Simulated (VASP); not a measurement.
The system is Mg.

```
Mg
1.0
     3.13147    0.00000    0.00000
    -1.56574    2.71194    0.00000
     0.00000    0.00000   10.13806
Mg
2
Direct
  0.33333 0.66667 0.86739
  0.66667 0.33333 0.13261
```

This cell differs from its parent crystal: atoms taken out.

- Program: VASP 6.6.1
- Task: relaxation of cell and atoms
- Functional: PBE
- Potentials or basis: VASP PAW PBE potentials, release 64 (Mg)
- Cutoff: 600 eV
- k mesh: 6 × 6 × 2
- Occupations: gaussian, width 0.1 eV
- Spin: no spin polarisation

At the start: pressure -0.6 GPa; volume 43.05 Å³/atom.

Q: Where does the relaxation end?

A: Over 5 steps the energy falls by 24.9 meV/atom and the volume is 43.11 Å³/atom (+0.1 %); space group P-3m1 (No. 164, to 0.1 Å) before and after.

Step by step:
```tsv
step	energy change (eV)	largest force (eV/Å)	pressure (GPa)	volume (Å³)
1	0.0000	0.2953	-0.57	86.10
2	-0.0395	0.1695	0.12	84.16
3	-0.0437	0.1173	0.47	83.35
4	-0.0484	0.0578	0.20	84.79
5	-0.0498	0.0049	-0.05	86.21
```

Final structure:
```
CELL_PARAMETERS angstrom
3.06194 0.00000 0.00000
-1.53097 2.65172 0.00000
0.00000 0.00000 10.61790
ATOMIC_POSITIONS crystal
Mg 0.33333 0.66667 0.86402
Mg 0.66667 0.33333 0.13598
```

Caveat: the k points lie up to 0.39 Å⁻¹ apart in the final cell, too coarse for converged energies and pressures of a metal; the cell differs from its parent crystal (atoms taken out); the relaxation moved the vacuum too, so the length across it says nothing of the material.

Time and hardware: the PBE cell relaxation behind this (2 atoms in its input) took 72 s on one MPI rank of Intel Xeon 8259CL. The command was `mpirun -np 1 vasp_std > vasp.out`. The host was shared with other jobs, which can slow a run.
